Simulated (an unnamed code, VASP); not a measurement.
TiCo: VASP beside the unnamed code

The input INCAR:

```
PREC = Accurate ; ENCUT = 600
EDIFF = 1E-7 ; ISMEAR = 0
SIGMA = 0.1 ; LREAL = F
LASPH = T ; NELM = 200
ALGO = Normal ; ISIF = 3
LWAVE = F ; LCHARG = F
ISPIN = 2 ; MAGMOM = 0 0.27
LORBIT = 11 ; LMAXMIX = 4
GGA = PS ; IBRION = 2
NSW = 80 ; EDIFFG = -0.01
GGA_COMPAT = F ; NELMIN = 4
```

The input KPOINTS:

```
regular mesh
0
Gamma
  14 14 14
```

File POSCAR:

```
TiCo
1.0
    2.9352022524      0.0000000000      0.0000000000
    0.0000000000      2.9352022524      0.0000000000
    0.0000000000      0.0000000000      2.9352022524
Ti Co
1 1
Direct
    0.5000000000      0.5000000000      0.5000000000
    0.0000000000      0.0000000000      0.0000000000
```

Input for the unnamed code:

```yaml
crystal:
  lattice:
    - [2.9352022524, 0.0, 0.0]
    - [0.0, 2.9352022524, 0.0]
    - [0.0, 0.0, 2.9352022524]
  atoms:
    - { symbol: Ti, position: [0.5, 0.5, 0.5] }
    - { symbol: Co, position: [0.0, 0.0, 0.0], spin: 0.27 }
basis:
  ecutwfc: 420
kpoints:
  mp_grid: { grid: [14, 14, 14] }
hamiltonian:
  xc: pbesol
scf:
  occupations: { method: gaussian, width: 0.1 }
output:
  forces: true
  stress: true
  eigenvalues: true
  populations: true
magnetization:
  spin_polarized: true
relax:
  adjacent_minimum: "off"
  f_tol: 0.01
  max_steps: 60
  cell: { stress_tol: 0.1 }
```

Alike in both runs: task relaxation of cell and atoms; functional PBEsol; k mesh 14 × 14 × 14; occupations gaussian, width 0.1 eV; collinear spin.

|  | VASP | unnamed code |
| --- | --- | --- |
| version | VASP 6.6.1 | unnamed code |
| potentials or method | VASP PAW PBE potentials, release 64 (Ti_sv, Co) | scalar-relativistic, plane waves, PAW |
| plane-wave cutoff (eV) | 600 | 420 |
| valence electrons in the cell | 21 | 29 |

The unnamed code gave:

```
gap on the k mesh at the Fermi level, each at its own relaxed structure (eV)  : none
net moment per atom (μB)                                                      : 0.32
size of the moment on the site where the two differ most (μB)                 : 0.68
relaxed volume (Å³/atom)                                                      : 12.69
relaxed length of the cell vector where the two differ most in proportion (Å) : 2.939
```

Problem. Which values does VASP return?

Solution. gap on the k mesh at the Fermi level, each at its own relaxed structure (eV): none; net moment per atom (μB): 0.28; size of the moment on the site where the two differ most (μB): 0.60; relaxed volume (Å³/atom): 12.64; relaxed length of the cell vector where the two differ most in proportion (Å): 2.935.

VASP's potentials were made for PBE, not for PBEsol. Site moments also hang on the region over which each program counts them. A gap of «none» marks a metal or a gap that the smearing closes. VASP's potentials hold 21 valence electrons a cell and the unnamed code's 29, so a difference there can come from the potentials and not from the codes.

Noted on VASP's run: the relaxation stopped at its first step, so nothing moved.

Time and hardware:

- unnamed code: 50 s of wall time on 1 thread of an Arm Neoverse V2, started by `dft run input.yaml --threads 1 --pin off --max-ram 2560MiB --backend cpu --events-out ev --progress --plain --runs-dir out`.

Each run was timed once on a shared host, so it is rough. The unnamed code's time covers its whole relaxation, of 5 steps. The unnamed code was a development build. These times show the scale of the cost.
